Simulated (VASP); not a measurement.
# Si2Mo in VASP: further runs

The runs below take Si2Mo through electric field gradients, with PBEsol.

Program: VASP 6.6.1. These are calculated values, not measurements. Logs are shortened: lines on timing, memory, paths and dates and some standing lists are left out, and cuts for length are marked.

### 1 The cell of the first run

Symmetry: C2/m, No. 12, monoclinic system. Conventional cell: a = 4.548 Å, b = 4.503 Å, c = 4.513 Å, α = 90.00°, β = 119.45°, γ = 90.00°. Within 3.4 Å of Si (site symmetry m) lie 9 Si at 2.60 to 3.20 Å and 5 Mo at 2.61 to 2.64 Å. Mo (site symmetry 2/m) has 10 Si at 2.61 to 2.64 Å and 4 Mo at 3.20 Å within 3.4 Å.

### 2 Electric field gradients, PBEsol (equal xy, yz and zx shear strains of +1 %)

File INCAR:

```
PREC     = Accurate       # precision mode
ENCUT    = 520            # plane-wave cutoff, eV
EDIFF    = 1E-8           # SCF threshold, eV
ISMEAR   = -1             # smearing method
SIGMA    = 0.03           # smearing width, eV
LREAL    = False          # projectors in reciprocal space
LASPH    = True           # aspherical terms in the spheres
NELM     = 80             # most SCF steps
ALGO     = Normal         # electronic algorithm
ISIF     = 2              # what is computed and relaxed
LWAVE    = False          # write WAVECAR
LCHARG   = False          # write CHGCAR
GGA      = PS             # functional
LEFG     = True         
NBANDS   = 18             # bands
```

File KPOINTS:

```
Automatic mesh
0
Gamma
  12 12 16
```

File POSCAR:

```
Si2Mo
1.0
   -1.5723475000      1.6116525000      3.9305000000
    1.6116525000     -1.5723475000      3.9305000000
    1.5883475000      1.5883475000     -3.9145000000
Si Mo
2 1
Direct
    0.3330000000      0.3330000000      0.0000000000
    0.6670000000      0.6670000000      0.0000000000
    0.0000000000      0.0000000000      0.0000000000
```

Potentials or basis: VASP PAW PBE potentials, release 64 (Si, Mo_sv).

Command:

```sh
> cat potpaw_PBE.64/Si/POTCAR potpaw_PBE.64/Mo_sv/POTCAR > POTCAR
> mpirun -np 1 vasp_std > vasp.out
```

OUTCAR:

```text
PREC = Accurate
   ENCUT = 520
   EDIFF = 1E-8
   ISMEAR = -1
   LREAL = False
   LASPH = True
   NELM = 80
   ISIF = 2
   GGA = PS

 ion  position               nearest neighbor table
   1  0.333  0.333  0.000-   2 2.60   2 2.60   2 2.61   3 2.61   3 2.61   3 2.61   3 2.62   2 2.63
                             2 2.64   3 2.64
   2  0.667  0.667  0.000-   1 2.60   1 2.60   1 2.61   3 2.61   3 2.61   3 2.61   3 2.62   1 2.63
                             1 2.64   3 2.64
   3  0.000  0.000  0.000-   2 2.61   2 2.61   1 2.61   1 2.61   1 2.61   2 2.61   2 2.62   1 2.62
                             2 2.64   1 2.64

  Warning from LATTYP: Got some problem with cell dimensions!
  Tried to take original basis but could not verify dimensions!
  LATTYP: Found a base centered monoclinic cell.
 ALAT       =     4.5482233894
 B/A-ratio  =     0.9900252466
 C/A-ratio  =     0.9923003141
 COS(beta)  =    -0.4915944244

  Lattice vectors:

 A1 = (  -0.0160000000,  -3.2000000000,  -0.0160000000)
 A2 = (  -3.2000000000,  -0.0160000000,  -0.0160000000)
 A3 = (   1.5883475000,   1.5883475000,  -3.9145000000)

Analysis of symmetry for initial positions (statically):
=====================================================================
 Subroutine PRICEL returns:
 Original cell was already a primitive cell.

 Routine SETGRP: Setting up the symmetry group for a
 base centered monoclinic supercell.

 Subroutine GETGRP returns: Found  4 space group operations
 (whereof  4 operations were pure point group operations)
 out of a pool of  4 trial point group operations.

The static configuration has the point symmetry C_2h.

Analysis of symmetry for dynamics (positions and initial velocities):
=====================================================================
 Subroutine PRICEL returns:
 Original cell was already a primitive cell.

 Routine SETGRP: Setting up the symmetry group for a
 base centered monoclinic supercell.

 Subroutine GETGRP returns: Found  4 space group operations
 (whereof  4 operations were pure point group operations)
 out of a pool of  4 trial point group operations.

The dynamic configuration has the point symmetry C_2h.

 Subroutine INISYM returns: Found  4 space group operations
 (whereof  4 operations are pure point group operations),
 and found     1 'primitive' translations

----------------------------------------------------------------------------------------

                                     Primitive cell

  volume of cell :      40.2453

  direct lattice vectors                    reciprocal lattice vectors
    -1.572347500  1.611652500  3.930500000    -0.002187722  0.311882630  0.125661804
     1.611652500 -1.572347500  3.930500000     0.311882630 -0.002187722  0.125661804
     1.588347500  1.588347500 -3.914500000     0.310960744  0.310960744 -0.003109607

  length of vectors
     4.529738479  4.529738479  4.513203498     0.336253550  0.336253550  0.439775896

  position of ions in fractional coordinates (direct lattice)
     0.333000000  0.333000000  1.000000000
     0.667000000  0.667000000  1.000000000
     0.000000000  0.000000000  0.000000000

  ion indices of the primitive-cell ions
   primitive index   ion index
                 1           1
                 2           2
                 3           3

----------------------------------------------------------------------------------------

 KPOINTS: Automatic mesh

Automatic generation of k-mesh.
[... 27 lines left out ...]
  0.333333  0.000000  0.000000      4.000000
  0.416667  0.000000  0.000000      4.000000
[... 16 lines left out ...]
  0.500000  0.166667  0.000000      4.000000
 -0.416667  0.166667 -0.000000      4.000000
 [... further k-points ...]
   k-points           NKPTS =    632   k-points in BZ     NKDIM =    632   number of bands    NBANDS=     18
   number of dos      NEDOS =    301   number of ions     NIONS =      3
   total plane-waves  NPLWV =  46656
   dimension x,y,z NGX =    36 NGY =   36 NGZ =   36
   dimension x,y,z NGXF=    72 NGYF=   72 NGZF=   72
   ions per type =               2   1
   NGX,Y,Z   is equivalent  to a cutoff of  13.21, 13.21, 13.26 a.u.
   NGXF,Y,Z  is equivalent  to a cutoff of  26.42, 26.42, 26.52 a.u.
 SYSTEM =  unknown system
   PREC   = accura    normal or accurate (medium, high low for compatibility)
   ISTART =      0    job   : 0-new  1-cont  2-samecut
   ICHARG =      2    charge: 1-file 2-atom 10-const
   ISPIN  =      1    spin polarized calculation?
   LNONCOLLINEAR =      F non collinear calculations
   LSORBIT =      F    spin-orbit coupling
   LASPH  =      T    aspherical Exc in radial PAW
   ENCUT  =  520.0 eV  38.22 Ry    6.18 a.u.   8.42  8.42  8.39*2*pi/ulx,y,z
   NELM   =     80;   NELMIN=  2; NELMDL= -5     # of ELM steps
   EDIFF  = 0.1E-07   stopping-criterion for ELM
   LREAL  =      F    real-space projection
   EDIFFG = 0.1E-06   stopping-criterion for IOM
   NSW    =      0    number of steps for IOM
   IBRION =     -1    ionic relax: 0-MD 1-quasi-New 2-CG
   NFREE  =      0    steps in history (QN), initial steepest desc. (CG)
   ISIF   =      2    stress and relaxation
   ISYM   =      2    0-nonsym 1-usesym 2-fastsym
   POTIM  = 0.5000    time-step for ionic-motion
   TEBEG  =    0.0;   TEEND  =   0.0 temperature during run
   PSTRESS=    0.0 pullay stress
   NELECT =      22.0000    total number of electrons
   NUPDOWN=      -1.0000    fix difference up-down
   EMIN   =  10.00;   EMAX   =-10.00  energy-range for DOS
   EFERMI =   0.00;   METHOD = LEGACY
   ISMEAR =    -1;   SIGMA  =   0.03  broadening in eV -4-tet -1-fermi 0-gaus
   EFERMI_NEDOS =   21; number of points for ismear=-14 and -15
   IALGO  =     38    algorithm
   IMIX   =      4    mixing-type and parameters
     AMIX     =   0.40;   BMIX     =  1.00
     AMIX_MAG =   1.60;   BMIX_MAG =  1.00
  volume/ion in A,a.u.               =      13.42        90.53
  Fermi-wavevector in a.u.,A,eV,Ry     =   1.338579  2.529547 24.378829  1.791793
  Thomas-Fermi vector in A             =   2.467038
   LORBIT       =      0    0 simple, 1 ext, 2 COOP (PROOUT), +10 PAW based schemes
   GGA     = PS    functional components
   LHFCALC =     F    Hartree Fock is set to
   AEXX    =    0.0000 exact exchange contribution
   IVDW    =     0    specifies the selected vdW correction
   LEPSILON=     F    determine dielectric tensor
   LRPA    =     F    only Hartree local field effects (RPA)
 non-spin polarized calculation
  energy-cutoff  :      520.00
  volume of cell :       40.25
 maximum number of plane-waves:      1104
 NGX is ok and might be reduce to    36

 number of electron      22.0000000 magnetization

 Free energy of the ion-electron system (eV)
  ---------------------------------------------------
  ext. energy  EPLUGINS =         0.00000000
  ---------------------------------------------------
  free energy    TOTEN  =       -25.06414896 eV

  energy without entropy =      -25.06347197  energy(sigma->0) =      -25.06381047

 E-fermi :  12.2023     XC(G=0): -12.5110

 val. band max:       12.1975980703   @ k =  -0.4167   0.4167   0.3750
 cond. band min:      12.2116572707   @ k =   0.5000   0.4167   0.3750
 fundamental gap:      0.0140592004
 Fermi energy:        12.2023475747

 k-point     1 :       0.0000    0.0000    0.0000
  band No.  band energies     occupation
      1     -48.4519      2.00000
      2     -22.6476      2.00000
      3     -22.5477      2.00000
      4     -22.5440      2.00000
      5      -1.2698      2.00000
      6       5.8328      2.00000
[... 481 lines left out ...]
      5       1.6900      2.00000
      6       4.1579      2.00000
[... 10 lines left out ...]
     17      19.4617      0.00000
     18      20.3154      0.00000

 [... further k-points ...]

------------------------ aborting loop because EDIFF is reached ----------------------------------------

  FORCE on cell =-STRESS in cart. coord.  units (eV):
  Direction    XX          YY          ZZ          XY          YZ          ZX
  --------------------------------------------------------------------------------------
  -------------------------------------------------------------------------------------
  Total       -0.4708129     -0.4708129     -0.7984499     -0.4758553     -0.4984541     -0.4984541
  in kB      -18.7431953    -18.7431953    -31.7865182    -18.9439369    -19.8435997    -19.8436003
  external PRESSURE =     -23.0909696 kB  Pullay stress =       0.0000000 kB

 VOLUME and BASIS-vectors are now :
 -----------------------------------------------------------------------------
  energy-cutoff  :      520.00
  volume of cell :       40.25
      direct lattice vectors                 reciprocal lattice vectors
    -1.572347500  1.611652500  3.930500000    -0.002187722  0.311882630  0.125661804
     1.611652500 -1.572347500  3.930500000     0.311882630 -0.002187722  0.125661804
     1.588347500  1.588347500 -3.914500000     0.310960744  0.310960744 -0.003109607

 POSITION                                       TOTAL-FORCE (eV/Angst)
 -----------------------------------------------------------------------------------
      0.01309      0.01309      2.61771         0.007591      0.007591      0.323474
      0.02622      0.02622      5.24329        -0.007591     -0.007591     -0.323474
      0.00000      0.00000      0.00000        -0.000000     -0.000000     -0.000000
 -----------------------------------------------------------------------------------
    total drift:                                0.000000      0.000000     -0.000000

  FREE ENERGIE OF THE ION-ELECTRON SYSTEM (eV)
  ---------------------------------------------------
  free  energy   TOTEN  =       -25.0641489638 eV

  energy  without entropy=      -25.0634719702  energy(sigma->0) =      -25.06381047

 Electric field gradients (V/A^2)
---------------------------------------------------------------------
 ion       V_xx      V_yy      V_zz      V_xy      V_xz      V_yz
---------------------------------------------------------------------
   1       5.913     5.913   -11.826     2.119     1.686     1.686
   2       5.913     5.913   -11.826     2.119     1.686     1.686
   3      29.267    29.267   -58.534     6.598     6.318     6.318
---------------------------------------------------------------------

 Electric field gradients after diagonalization (V/A^2)
 (convention: |V_zz| > |V_xx| > |V_yy|)
----------------------------------------------------------------------
 ion       V_xx      V_yy      V_zz     asymmetry (V_yy - V_xx)/ V_zz
----------------------------------------------------------------------
   1       8.314     3.795   -12.109       0.373
   2       8.314     3.795   -12.109       0.373
   3      36.703    22.669   -59.372       0.236
----------------------------------------------------------------------

           NMR quadrupolar parameters

 Cq : quadrupolar parameter    Cq=e*Q*V_zz/h
 eta: asymmetry parameters     (V_yy - V_xx)/ V_zz
 Q  : nuclear electric quadrupole moment in mb (millibarn)
----------------------------------------------------------------------
 ion       Cq(MHz)       eta       Q (mb)
----------------------------------------------------------------------
   1      -0.029       0.373       1.000
   2      -0.029       0.373       1.000
   3      -0.144       0.236       1.000
----------------------------------------------------------------------
```

Run time: 37 min. Hardware: 1 thread of AMD EPYC 7R13, shared host; peak memory 0.51 GiB.

What came out:

```yaml
Free_energy: -25.0641 eV
Pressure: -2.3 GPa
Largest_force: 0.324 eV/Å
Band_gap_on_the_k_mesh: zero (bands 11 and 12 overlap by 0.99 eV)
Largest_electric_field_gradient_by_atom: Si -12.1; Mo -59.4 V/Å²
```

Forces in eV/Å, atoms in the order of the input:
```
Si   0.008  0.008  0.323
Si  -0.008 -0.008 -0.323
Mo   0.000  0.000  0.000
```

Stress tensor (GPa, compression positive):
```
-1.87 -1.89 -1.98
-1.89 -1.87 -1.98
-1.98 -1.98 -3.18
```

Electric field gradients, principal values (V/Å²):
```csv
atom,least,middle,greatest (by size)
1 Si,3.795,8.314,-12.109
2 Si,3.795,8.314,-12.109
3 Mo,22.669,36.703,-59.372
```

Caveat: the cell differs from its parent crystal (equal xy, yz and zx shear strains of +1 %); without QUAD_EFG the Cq values of the log hold for a quadrupole moment of 1 mb, not for the nuclei; the PAW data sets were made with another functional, which shifts forces and pressure a little.

(Part 1 of 3 ends here.)

The gap in the log of VASP goes by the Fermi energy; the results here count the filled bands.